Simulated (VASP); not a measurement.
Input of a VASP 6.6.1 run:

The input INCAR:

```
PREC = Accurate ; ENCUT = 600
EDIFF = 1E-8 ; ISMEAR = 0
SIGMA = 0.01 ; LREAL = F
LASPH = T ; NELM = 60
ALGO = Normal ; ISIF = 3
LWAVE = F ; LCHARG = T
GGA = CA ; NBANDS = 11
IBRION = 6 ; NFREE = 2
POTIM = 0.015 ; NSW = 1
```

The input KPOINTS:

```
regular mesh
0
Gamma
  8 8 8
```

The input POSCAR:

```
BeTe
1.0
    0.0000000000      2.6938308687      2.6938308687
    2.6938308687      0.0000000000      2.6938308687
    2.6938308687      2.6938308687      0.0000000000
Be Te
1 1
Direct
    0.0000000000      0.0000000000      0.0000000000
    0.7500000000      0.7500000000      0.7500000000
```

Potentials or basis: VASP PAW LDA potentials, release 64 (Be, Te).

The run is started by

```sh
$ cat potpaw_LDA.64/Be/POTCAR potpaw_LDA.64/Te/POTCAR > POTCAR
$ mpirun -np 1 vasp_std > vasp.out
```

(1) Predict the elastic constants C11, C12, C44.

(2) Estimate the Voigt bulk modulus.

(3) Predict the highest phonon frequency at Γ, LO-TO splitting left out.

## Answers

(1) 136, 70, 61 GPa.

(2) 92 GPa.

(3) 546 cm⁻¹.

Note on the elastic constants: the cell is under a pressure of 7.4 GPa, the mean of the first three numbers on OUTCAR's first "in kB" line. With IBRION = 6, VASP's tables follow a convention in which the nine constants of the upper-left block (C11, C12, …, C33) lack the cell's pressure, while stability, moduli and sound speeds follow from the slopes of stress against strain, which include it. So 7.4 GPa was added to those nine, and the others, such as C44, are unchanged. That makes C11 136 GPa in place of 129, and the Voigt bulk modulus 92 GPa in place of 84.

Caveat: the cell is under stress, which shifts elastic constants.

Cost: the LDA elastic-constant run behind this (2 atoms in its input) took 3.5 min on one MPI rank of Intel Xeon 6975P-C (Granite Rapids). The host was shared, so the time is rough.
